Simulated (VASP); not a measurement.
# In (P6_3/mmc) in VASP: single point with LDA

Aim: the single point of In with LDA.

Program: VASP 6.6.1. These are calculated values, not measurements. Logs are shortened: lines on timing, memory, paths and dates and some standing lists are left out, and cuts for length are marked.

## Step 1: The cell of the first run

The structure is hexagonal, space group P6_3/mmc (No. 194). The conventional cell has a = 4.311 Å, b = 4.311 Å, c = 7.089 Å, α = 90.00°, β = 90.00°, γ = 120.00°. Within 5.7 Å of In (site symmetry -6m2) lie 12 In at 4.31 to 4.33 Å.

## Step 2: Single point, LDA

File INCAR:

```
PREC = Accurate ; ENCUT = 500
EDIFF = 1E-6 ; ISMEAR = -1
SIGMA = 0.15 ; LREAL = F
LASPH = T ; NELM = 120
ALGO = Normal ; ISIF = 2
LWAVE = F ; LCHARG = F
GGA = CA ; NBANDS = 20
GGA_COMPAT = F
```

File KPOINTS:

```
regular mesh
0
Gamma
  5 5 3
```

File POSCAR:

```
In
1.0
    4.3114000000      0.0000000000      0.0000000000
   -2.1557000000      3.7337820000      0.0000000000
    0.0000000000      0.0000000000      7.0887860000
In
2
Direct
    0.6666666667      0.3333333333      0.5005880000
    0.3333333333      0.6666666667      0.0005880000
```

Potentials or basis: VASP PAW LDA potentials, release 64 (In_d).

Launch:

```
$ cat potpaw_LDA.64/In_d/POTCAR > POTCAR
$ mpirun -np 1 vasp_std > vasp.out
```

OUTCAR:

```text
PREC = Accurate
   ENCUT = 500
   EDIFF = 1E-6
   ISMEAR = -1
   LREAL = F
   LASPH = T
   NELM = 120
   ISIF = 2
   GGA = CA

 ion  position               nearest neighbor table
   1  0.667  0.333  0.501-
   2  0.333  0.667  0.001-

  LATTYP: Found a hexagonal cell.
 ALAT       =     4.3114000000
 C/A-ratio  =     1.6441958529

  Lattice vectors:

 A1 = (   4.3114000000,   0.0000000000,   0.0000000000)
 A2 = (  -2.1557000000,   3.7337820000,   0.0000000000)
 A3 = (   0.0000000000,   0.0000000000,   7.0887860000)

Analysis of symmetry for initial positions (statically):
=====================================================================
 Subroutine PRICEL returns:
 Original cell was already a primitive cell.

 Routine SETGRP: Setting up the symmetry group for a
 hexagonal supercell.

 Subroutine GETGRP returns: Found 24 space group operations
 (whereof  6 operations were pure point group operations)
 out of a pool of 24 trial point group operations.

The static configuration has the point symmetry C_3v.
 The point group associated with its full space group is D_6h.

Analysis of symmetry for dynamics (positions and initial velocities):
=====================================================================
 Subroutine PRICEL returns:
 Original cell was already a primitive cell.

 Routine SETGRP: Setting up the symmetry group for a
 hexagonal supercell.

 Subroutine GETGRP returns: Found 24 space group operations
 (whereof  6 operations were pure point group operations)
 out of a pool of 24 trial point group operations.

The dynamic configuration has the point symmetry C_3v.
 The point group associated with its full space group is D_6h.

 Subroutine INISYM returns: Found 24 space group operations
 (whereof  6 operations are pure point group operations),
 and found     1 'primitive' translations

----------------------------------------------------------------------------------------

                                     Primitive cell

  volume of cell :     114.1141

  direct lattice vectors                    reciprocal lattice vectors
     4.311400000  0.000000000  0.000000000     0.231943220  0.133912478  0.000000000
    -2.155700000  3.733782000  0.000000000     0.000000000  0.267824956  0.000000000
     0.000000000  0.000000000  7.088786000     0.000000000  0.000000000  0.141067878

  length of vectors
     4.311400000  4.311400064  7.088786000     0.267824960  0.267824956  0.141067878

  position of ions in fractional coordinates (direct lattice)
     0.666666667  0.333333333  0.500588000
     0.333333333  0.666666667  0.000588000

  ion indices of the primitive-cell ions
   primitive index   ion index
                 1           1
                 2           2

----------------------------------------------------------------------------------------

 KPOINTS: regular mesh

Automatic generation of k-mesh.
 Grid dimensions read from file:
 generate k-points for:    5    5    3

 Generating k-lattice:

  Cartesian coordinates                     Fractional coordinates (reciprocal lattice)
     0.046388644  0.026782496  0.000000000     0.200000000  0.000000000  0.000000000
     0.000000000  0.053564991  0.000000000     0.000000000  0.200000000  0.000000000
     0.000000000  0.000000000  0.047022626     0.000000000  0.000000000  0.333333333

  Length of vectors
     0.053564992  0.053564991  0.047022626

  Shift w.r.t. Gamma in fractional coordinates (k-lattice)
     0.000000000  0.000000000  0.000000000

 Subroutine IBZKPT returns following result:
 ===========================================

 Found     10 irreducible k-points:

 Following reciprocal coordinates:
            Coordinates               Weight
  0.000000  0.000000  0.000000      1.000000
  0.200000 -0.000000  0.000000      6.000000
  0.400000 -0.000000  0.000000      6.000000
  0.200000  0.200000  0.000000      6.000000
  0.400000  0.200000  0.000000      6.000000
  0.000000  0.000000  0.333333      2.000000
  0.200000 -0.000000  0.333333     12.000000
  0.400000 -0.000000  0.333333     12.000000
  0.200000  0.200000  0.333333     12.000000
  0.400000  0.200000  0.333333     12.000000
   k-points           NKPTS =     10   k-points in BZ     NKDIM =     10   number of bands    NBANDS=     20
   number of dos      NEDOS =    301   number of ions     NIONS =      2
   total plane-waves  NPLWV =  55296
   dimension x,y,z NGX =    32 NGY =   32 NGZ =   54
   dimension x,y,z NGXF=    64 NGYF=   64 NGZF=  108
   ions per type =               2
   NGX,Y,Z   is equivalent  to a cutoff of  12.34, 12.34, 12.66 a.u.
   NGXF,Y,Z  is equivalent  to a cutoff of  24.68, 24.68, 25.33 a.u.
 SYSTEM =  unknown system
   PREC   = accura    normal or accurate (medium, high low for compatibility)
   ISTART =      0    job   : 0-new  1-cont  2-samecut
   ICHARG =      2    charge: 1-file 2-atom 10-const
   ISPIN  =      1    spin polarized calculation?
   LNONCOLLINEAR =      F non collinear calculations
   LSORBIT =      F    spin-orbit coupling
   LASPH  =      T    aspherical Exc in radial PAW
   ENCUT  =  500.0 eV  36.75 Ry    6.06 a.u.   7.86  7.86 12.92*2*pi/ulx,y,z
   NELM   =    120;   NELMIN=  2; NELMDL= -5     # of ELM steps
   EDIFF  = 0.1E-05   stopping-criterion for ELM
   LREAL  =      F    real-space projection
   EDIFFG = 0.1E-04   stopping-criterion for IOM
   NSW    =      0    number of steps for IOM
   IBRION =     -1    ionic relax: 0-MD 1-quasi-New 2-CG
   NFREE  =      0    steps in history (QN), initial steepest desc. (CG)
   ISIF   =      2    stress and relaxation
   ISYM   =      2    0-nonsym 1-usesym 2-fastsym
   POTIM  = 0.5000    time-step for ionic-motion
   TEBEG  =    0.0;   TEEND  =   0.0 temperature during run
   PSTRESS=    0.0 pullay stress
   NELECT =      26.0000    total number of electrons
   NUPDOWN=      -1.0000    fix difference up-down
   EMIN   =  10.00;   EMAX   =-10.00  energy-range for DOS
   EFERMI =   0.00;   METHOD = LEGACY
   ISMEAR =    -1;   SIGMA  =   0.15  broadening in eV -4-tet -1-fermi 0-gaus
   EFERMI_NEDOS =   21; number of points for ismear=-14 and -15
   IALGO  =     38    algorithm
   IMIX   =      4    mixing-type and parameters
     AMIX     =   0.40;   BMIX     =  1.00
     AMIX_MAG =   1.60;   BMIX_MAG =  1.00
  volume/ion in A,a.u.               =      57.06       385.04
  Fermi-wavevector in a.u.,A,eV,Ry     =   0.999892  1.889521 13.602875  0.999783
  Thomas-Fermi vector in A             =   2.132212
   LORBIT       =      0    0 simple, 1 ext, 2 COOP (PROOUT), +10 PAW based schemes
   GGA     = CA    functional components
   LHFCALC =     F    Hartree Fock is set to
   AEXX    =    0.0000 exact exchange contribution
   IVDW    =     0    specifies the selected vdW correction
   LEPSILON=     F    determine dielectric tensor
   LRPA    =     F    only Hartree local field effects (RPA)
 non-spin polarized calculation
  energy-cutoff  :      500.00
  volume of cell :      114.11
 maximum number of plane-waves:      2914
 NGX is ok and might be reduce to    32
   NGX = 15   NGY = 15   NGZ = 25

 number of electron      26.0000006 magnetization

 Free energy of the ion-electron system (eV)
  ---------------------------------------------------
  ext. energy  EPLUGINS =         0.00000000
  ---------------------------------------------------
  free energy    TOTEN  =        -4.16867666 eV

  energy without entropy =       -4.00854247  energy(sigma->0) =       -4.08860957

 E-fermi :   1.4001     XC(G=0):  -7.3136

 val. band max:        1.3930932769   @ k =   0.2000   0.2000   0.3333
 cond. band min:       1.4060893051   @ k =   0.2000   0.2000   0.0000
 fundamental gap:      0.0129960283
 Fermi energy:         1.4000529539

 k-point     1 :       0.0000    0.0000    0.0000
  band No.  band energies     occupation
      1     -13.3274      2.00000
      2     -13.3236      2.00000
      3     -13.3138      2.00000
      4     -13.3138      2.00000
      5     -13.3135      2.00000
      6     -13.3135      2.00000
[... 12 lines left out ...]
     19       7.9193      0.00000
     20       8.6454      0.00000

 k-point     2 :       0.2000   -0.0000    0.0000
  band No.  band energies     occupation
      1     -13.3263      2.00000
      2     -13.3202      2.00000
      3     -13.3177      2.00000
      4     -13.3168      2.00000
      5     -13.3125      2.00000
      6     -13.3078      2.00000
[... 12 lines left out ...]
     19       7.7442      0.00000
     20       9.1090      0.00000

 k-point     3 :       0.4000   -0.0000    0.0000
  band No.  band energies     occupation
      1     -13.3319      2.00000
      2     -13.3246      2.00000
      3     -13.3212      2.00000
      4     -13.3164      2.00000
      5     -13.3086      2.00000
      6     -13.3074      2.00000
[... 12 lines left out ...]
     19       6.6516      0.00000
     20       8.0747      0.00000

 k-point     4 :       0.2000    0.2000    0.0000
  band No.  band energies     occupation
      1     -13.3245      2.00000
      2     -13.3198      2.00000
      3     -13.3195      2.00000
      4     -13.3187      2.00000
      5     -13.3069      2.00000
      6     -13.3058      2.00000
[... 12 lines left out ...]
     19       7.4108      0.00000
     20       9.0165      0.00000

 k-point     5 :       0.4000    0.2000    0.0000
  band No.  band energies     occupation
      1     -13.3294      2.00000
      2     -13.3221      2.00000
      3     -13.3175      2.00000
      4     -13.3101      2.00000
      5     -13.3095      2.00000
      6     -13.3056      2.00000
[... 12 lines left out ...]
     19       6.5356      0.00000
     20       8.8493      0.00000

 k-point     6 :       0.0000    0.0000    0.3333
  band No.  band energies     occupation
      1     -13.3264      2.00000
      2     -13.3245      2.00000
      3     -13.3172      2.00000
      4     -13.3172      2.00000
      5     -13.3144      2.00000
      6     -13.3144      2.00000
[... 12 lines left out ...]
     19       8.2263      0.00000
     20       8.9416      0.00000

 k-point     7 :       0.2000   -0.0000    0.3333
  band No.  band energies     occupation
      1     -13.3257      2.00000
      2     -13.3250      2.00000
      3     -13.3154      2.00000
      4     -13.3135      2.00000
      5     -13.3135      2.00000
      6     -13.3061      2.00000
[... 12 lines left out ...]
     19       7.6602      0.00000
     20       8.4461      0.00000

 k-point     8 :       0.4000   -0.0000    0.3333
  band No.  band energies     occupation
      1     -13.3303      2.00000
      2     -13.3287      2.00000
      3     -13.3173      2.00000
      4     -13.3150      2.00000
      5     -13.3145      2.00000
      6     -13.3008      2.00000
[... 12 lines left out ...]
     19       6.7712      0.00000
     20       7.2524      0.00000

 k-point     9 :       0.2000    0.2000    0.3333
  band No.  band energies     occupation
      1     -13.3255      2.00000
      2     -13.3250      2.00000
      3     -13.3156      2.00000
      4     -13.3138      2.00000
      5     -13.3088      2.00000
      6     -13.3043      2.00000
[... 12 lines left out ...]
     19       8.1386      0.00000
     20       8.3097      0.00000

 k-point    10 :       0.4000    0.2000    0.3333
  band No.  band energies     occupation
      1     -13.3267      2.00000
      2     -13.3251      2.00000
      3     -13.3192      2.00000
      4     -13.3111      2.00000
      5     -13.3076      2.00000
      6     -13.3032      2.00000
[... 12 lines left out ...]
     19       7.4400      0.00000
     20       8.7414      0.00000

------------------------ aborting loop because EDIFF is reached ----------------------------------------

  FORCE on cell =-STRESS in cart. coord.  units (eV):
  Direction    XX          YY          ZZ          XY          YZ          ZX
  --------------------------------------------------------------------------------------
  -------------------------------------------------------------------------------------
  Total       -3.4184083     -3.4184084     -3.4328461      0.0000000     -0.0000000      0.0000000
  in kB      -47.9949316    -47.9949335    -48.1976402      0.0000000     -0.0000000      0.0000000
  external PRESSURE =     -48.0625017 kB  Pullay stress =       0.0000000 kB

 VOLUME and BASIS-vectors are now :
 -----------------------------------------------------------------------------
  energy-cutoff  :      500.00
  volume of cell :      114.11
      direct lattice vectors                 reciprocal lattice vectors
     4.311400000  0.000000000  0.000000000     0.231943220  0.133912478  0.000000000
    -2.155700000  3.733782000  0.000000000     0.000000000  0.267824956  0.000000000
     0.000000000  0.000000000  7.088786000     0.000000000  0.000000000  0.141067878

 POSITION                                       TOTAL-FORCE (eV/Angst)
 -----------------------------------------------------------------------------------
      2.15570      1.24459      3.54856        -0.000000      0.000000      0.000000
     -0.00000      2.48919      0.00417         0.000000     -0.000000     -0.000000
 -----------------------------------------------------------------------------------
    total drift:                               -0.000000      0.000000     -0.000035

  FREE ENERGIE OF THE ION-ELECTRON SYSTEM (eV)
  ---------------------------------------------------
  free  energy   TOTEN  =        -4.1686766624 eV

  energy  without entropy=       -4.0085424746  energy(sigma->0) =       -4.08860957
```

Wall time 18 s (1 thread of Intel Xeon Platinum 8488C (Sapphire Rapids), shared host); peak memory 0.18 GiB.

What came out:

```yaml
Free_energy: -4.1687 eV
Pressure: -4.8 GPa
Band_gap_on_the_k_mesh: zero (band 13 reaches 1.67 eV, above the bottom of band 14 at 1.08 eV)
```

Caveat: spin-orbit coupling is left out, which moves the levels of the heavy elements.
